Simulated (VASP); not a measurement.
# Mn (Fd-3m) in VASP: a series of runs

Runs on Mn. Level: PBE. Tasks: single point.

Program: VASP 6.6.1. These are calculated values, not measurements. Logs are shortened: lines on timing, memory, paths and dates and some standing lists are left out, and cuts for length are marked.

### Step 1. The cell of the first run

Symmetry: Fd-3m, No. 227, cubic system. The conventional cell has a = 4.885 Å, b = 4.885 Å, c = 4.885 Å, α = 90.00°, β = 90.00°, γ = 90.00°. Mn (site symmetry -43m) has 4 Mn at 2.12 Å within 2.8 Å.

This isn't the form of Mn at room conditions, which is a 58-atom cubic cell.

### Step 2. Single point, PBE, collinear spin, ferromagnetic start (14.57 Å³/atom)

The input, INCAR:

```
SYSTEM = Mn
PREC = Accurate
ENCUT = 520
EDIFF = 1E-7
ISMEAR = -1
SIGMA = 0.05
LREAL = .False.
LASPH = .True.
NELM = 150
ALGO = Normal
ISIF = 2
LWAVE = .False.
LCHARG = .True.
ISPIN = 2
MAGMOM = 4 4
LORBIT = 11
LMAXMIX = 4
GGA = PE
LELF = .True.
LVHAR = .True.
NBANDS = 24
```

The input, KPOINTS:

```
regular mesh
0
Gamma
  13 13 13
  0 0 0
```

The input, POSCAR:

```
Mn
1.0
    0.0000000000      2.4422782556      2.4422782556
    2.4422782556      0.0000000000      2.4422782556
    2.4422782556      2.4422782556      0.0000000000
Mn
2
Direct
    0.0000000000      0.0000000000      0.0000000000
    0.2500000000      0.2500000000      0.2500000000
```

Potentials or basis: VASP PAW PBE potentials, release 64 (Mn_pv).

On the command line:

```
cat potpaw_PBE.64/Mn_pv/POTCAR > POTCAR
mpirun -np 1 vasp_std > vasp.out
```

OUTCAR:

```text
SYSTEM = Mn
   PREC = Accurate
   ENCUT = 520
   EDIFF = 1E-7
   ISMEAR = -1
   LREAL = .False.
   LASPH = .True.
   NELM = 150
   ISIF = 2
   ISPIN = 2
   LORBIT = 11
   GGA = PE

 ion  position               nearest neighbor table
   1  0.000  0.000  0.000-   2 2.12   2 2.12   2 2.12   2 2.12
   2  0.250  0.250  0.250-   1 2.12   1 2.12   1 2.12   1 2.12

  LATTYP: Found a face centered cubic cell.
 ALAT       =     4.8845565112

  Lattice vectors:

 A1 = (   0.0000000000,   2.4422782556,   2.4422782556)
 A2 = (   2.4422782556,   0.0000000000,   2.4422782556)
 A3 = (   2.4422782556,   2.4422782556,   0.0000000000)

Analysis of symmetry for initial positions (statically):
=====================================================================
 Subroutine PRICEL returns:
 Original cell was already a primitive cell.

 Routine SETGRP: Setting up the symmetry group for a
 face centered cubic supercell.

 Subroutine GETGRP returns: Found 48 space group operations
 (whereof 24 operations were pure point group operations)
 out of a pool of 48 trial point group operations.

The static configuration has the point symmetry T_d .
 The point group associated with its full space group is O_h .

Analysis of symmetry for dynamics (positions and initial velocities):
=====================================================================
 Subroutine PRICEL returns:
 Original cell was already a primitive cell.

 Routine SETGRP: Setting up the symmetry group for a
 face centered cubic supercell.

 Subroutine GETGRP returns: Found 48 space group operations
 (whereof 24 operations were pure point group operations)
 out of a pool of 48 trial point group operations.

The dynamic configuration has the point symmetry T_d .
 The point group associated with its full space group is O_h .

Analysis of structural, dynamic, and magnetic symmetry:
=====================================================================
 Subroutine PRICEL returns:
 Original cell was already a primitive cell.

 Routine SETGRP: Setting up the symmetry group for a
 face centered cubic supercell.

 Subroutine GETGRP returns: Found 48 space group operations
 (whereof 24 operations were pure point group operations)
 out of a pool of 48 trial point group operations.

The overall configuration has the point symmetry T_d .
 The point group associated with its full space group is O_h .

 Subroutine INISYM returns: Found 48 space group operations
 (whereof 24 operations are pure point group operations),
 and found     1 'primitive' translations

----------------------------------------------------------------------------------------

                                     Primitive cell

  volume of cell :      29.1350
[... 115 lines left out ...]
   LHFCALC =     F    Hartree Fock is set to
   AEXX    =    0.0000 exact exchange contribution
   IVDW    =     0    specifies the selected vdW correction
   LEPSILON=     F    determine dielectric tensor
   LRPA    =     F    only Hartree local field effects (RPA)
 spin polarized calculation
  energy-cutoff  :      520.00
  volume of cell :       29.14
 maximum number of plane-waves:       801
 NGX is ok and might be reduce to    28
   NGX = 13   NGY = 13   NGZ = 13

 number of electron      26.0000004 magnetization       0.0011164

 number of electron      26.0000004 magnetization      -0.0000511

 Free energy of the ion-electron system (eV)
  ---------------------------------------------------
  ext. energy  EPLUGINS =         0.00000000
  ---------------------------------------------------
  free energy    TOTEN  =       -15.15801177 eV

  energy without entropy =      -15.14466343  energy(sigma->0) =      -15.15133760

 E-fermi :   6.4815     XC(G=0): -11.9097

 val. band max:        6.4585166217   @ k =  -0.3846   0.4615   0.0769
 cond. band min:       6.4838135996   @ k =  -0.3846   0.3846   0.0000
 fundamental gap:      0.0252969778
 Fermi energy:         6.4814914457

 spin component 1

 k-point     1 :       0.0000    0.0000    0.0000
  band No.  band energies     occupation
      1     -41.4486      1.00000
      2     -41.4486      1.00000
      3     -41.4486      1.00000
      4     -40.6520      1.00000
      5     -40.6520      1.00000
      6     -40.6520      1.00000
[... 637 lines left out ...]
     23      23.9154      0.00000
     24      25.1938      0.00000

 [... further k-points ...]

 spin component 2

 k-point     1 :       0.0000    0.0000    0.0000
  band No.  band energies     occupation
      1     -41.4486      1.00000
      2     -41.4486      1.00000
      3     -41.4486      1.00000
      4     -40.6520      1.00000
      5     -40.6520      1.00000
      6     -40.6520      1.00000
[... 637 lines left out ...]
     23      23.9154      0.00000
     24      25.1937      0.00000

 [... further k-points ...]

------------------------ aborting loop because EDIFF is reached ----------------------------------------

  FORCE on cell =-STRESS in cart. coord.  units (eV):
  Direction    XX          YY          ZZ          XY          YZ          ZX
  --------------------------------------------------------------------------------------
  -------------------------------------------------------------------------------------
  Total        1.3002420      1.3002420      1.3002420      0.0000000     -0.0000000      0.0000000
  in kB       71.5021894     71.5021894     71.5021894      0.0000000     -0.0000000      0.0000000
  external PRESSURE =      71.5021894 kB  Pullay stress =       0.0000000 kB

 VOLUME and BASIS-vectors are now :
 -----------------------------------------------------------------------------
  energy-cutoff  :      520.00
  volume of cell :       29.14
      direct lattice vectors                 reciprocal lattice vectors
     0.000000000  2.442278256  2.442278256    -0.204726877  0.204726877  0.204726877
     2.442278256  0.000000000  2.442278256     0.204726877 -0.204726877  0.204726877
     2.442278256  2.442278256  0.000000000     0.204726877  0.204726877 -0.204726877

 POSITION                                       TOTAL-FORCE (eV/Angst)
 -----------------------------------------------------------------------------------
      0.00000      0.00000      0.00000        -0.000000     -0.000000     -0.000000
      1.22114      1.22114      1.22114         0.000000      0.000000      0.000000
 -----------------------------------------------------------------------------------
    total drift:                                0.000000      0.000000      0.000000

  FREE ENERGIE OF THE ION-ELECTRON SYSTEM (eV)
  ---------------------------------------------------
  free  energy   TOTEN  =       -15.1580117694 eV

  energy  without entropy=      -15.1446634271  energy(sigma->0) =      -15.15133760

 total charge

# of ion       s       p       d       tot
------------------------------------------
    1        0.494   6.275   5.352  12.121
    2        0.494   6.275   5.352  12.121
--------------------------------------------------
tot          0.989  12.550  10.704  24.242

 magnetization (x)

# of ion       s       p       d       tot
------------------------------------------
    1       -0.000  -0.000  -0.000  -0.000
    2       -0.000  -0.000  -0.000  -0.000
--------------------------------------------------
tot         -0.000  -0.000  -0.000  -0.000
```

Run time: 2.1 min. Hardware: 1 thread of AMD EPYC 7R43 (Zen 3), shared host; peak memory 0.19 GiB.

Results:

```
Free energy                                           : -15.1580 eV
Pressure                                              : 7.2 GPa
Band gap on the k mesh                                : zero (filled and empty bands overlap)
Net moment                                            : 0.00 μB per cell
Valence electrons inside the program's atomic spheres : Mn 12.12
```

Caveat: the cell stands under pressure; the moments typed at the start vanished in this run.

### Step 3. Single point, PBE, collinear spin, ferromagnetic start (14.87 Å³/atom)

This run uses another cell than the first one, of 14.87 Å³/atom.

The input, INCAR:

```
PREC = Accurate
ENCUT = 520
EDIFF = 1E-6
ISMEAR = -1
SIGMA = 0.05
LREAL = False
LASPH = True
NELM = 150
ALGO = Normal
ISIF = 2
LWAVE = False
LCHARG = True
ISPIN = 2
MAGMOM = 4 4
LORBIT = 11
LMAXMIX = 4
GGA = PE
LELF = True
LVHAR = True
NBANDS = 24
```

The input, KPOINTS:

```
regular mesh
0
Gamma
  13 13 13
```

The input, POSCAR:

```
Mn
1.0
    0.0000000000      2.4591220862      2.4591220862
    2.4591220862      0.0000000000      2.4591220862
    2.4591220862      2.4591220862      0.0000000000
Mn
2
Direct
    0.0000000000      0.0000000000      0.0000000000
    0.2500000000      0.2500000000      0.2500000000
```

Potentials or basis: VASP PAW PBE potentials, release 64 (Mn_pv).

On the command line:

```
cat potpaw_PBE.64/Mn_pv/POTCAR > POTCAR
mpirun -np 1 vasp_std > vasp.out
```

It took 98 s on 1 thread of AMD EPYC 7R43 (Zen 3), shared host; peak memory 0.19 GiB.

The run converged. Its results:

```yaml
Free_energy: -15.1786 eV
Pressure: 3.7 GPa
Band_gap_on_the_k_mesh: zero (filled and empty bands overlap)
Net_moment: 0.00 μB per cell
Valence_electrons_inside_the_program's_atomic_spheres: Mn 12.09
```

Levels at points of the mesh, in eV from the Fermi level:
Spin up:
```
           k point  band 10  band 11  band 12  band 13  band 14  band 15  band 16  band 17
(0.00, 0.00, 0.00)    -1.73    -1.73    -1.73     0.45     0.45     0.45     2.32     2.32
```
Spin down:
| k point | band 11 | band 12 | band 13 | band 14 | band 15 | band 16 |
| --- | --- | --- | --- | --- | --- | --- |
| (0.00, 0.00, 0.00) | -1.73 | -1.73 | 0.44 | 0.44 | 0.44 | 2.32 |

Caveat: the cell stands under pressure; the moments typed at the start vanished in this run.

### Step 4. Single point, PBE, collinear spin, ferromagnetic start

This run uses another cell than the first one, of 15.17 Å³/atom.

The input, INCAR:

```
PREC     = Accurate       # precision mode
ENCUT    = 520            # plane-wave cutoff, eV
EDIFF    = 1E-6           # SCF threshold, eV
ISMEAR   = -1             # smearing method
SIGMA    = 0.05           # smearing width, eV
LREAL    = False          # projectors in reciprocal space
LASPH    = True           # aspherical terms in the spheres
NELM     = 150            # most SCF steps
ALGO     = Normal         # electronic algorithm
ISIF     = 2              # what is computed and relaxed
LWAVE    = False          # write WAVECAR
LCHARG   = False          # write CHGCAR
ISPIN    = 2              # spin polarisation
MAGMOM   = 4 4            # initial moments
LORBIT   = 11             # projections on sites
LMAXMIX  = 4              # l up to which the mixer works
GGA      = PE             # functional
NBANDS   = 24             # bands
```

KPOINTS is that of step 3.

The input, POSCAR:

```
Mn
1.0
    0.0000000000      2.4757382800      2.4757382800
    2.4757382800      0.0000000000      2.4757382800
    2.4757382800      2.4757382800      0.0000000000
Mn
2
Direct
    0.0000000000      0.0000000000      0.0000000000
    0.2500000000      0.2500000000      0.2500000000
```

On the command line:

```
cat potpaw_PBE.64/Mn_pv/POTCAR > POTCAR
mpirun -np 1 vasp_std > vasp.out
```

Run time: 2 min. Hardware: 1 thread of AMD EPYC 7R43 (Zen 3), shared host; peak memory 0.19 GiB.

It converged, with:

```yaml
Free_energy: -15.1866 eV
Pressure: 0.5 GPa
Band_gap_on_the_k_mesh: zero (filled and empty bands overlap)
Net_moment: 0.00 μB per cell
Valence_electrons_inside_the_program's_atomic_spheres: Mn 12.05
```

Levels at points of the mesh, in eV from the Fermi level:
Spin up:
```
           k point  band 9  band 10  band 11  band 12  band 13  band 14  band 15  band 16  band 17  band 18
(0.00, 0.00, 0.00)   -2.09    -1.69    -1.69    -1.69     0.44     0.44     0.44     2.26     2.26    14.51
```
Spin down:
| k point | band 10 | band 11 | band 12 | band 13 | band 14 | band 15 | band 16 | band 17 |
| --- | --- | --- | --- | --- | --- | --- | --- | --- |
| (0.00, 0.00, 0.00) | -1.69 | -1.69 | -1.69 | 0.44 | 0.44 | 0.44 | 2.26 | 2.26 |

Caveat: the moments typed at the start vanished in this run.

The gap in the log of VASP goes by the Fermi energy; the results here count the filled bands.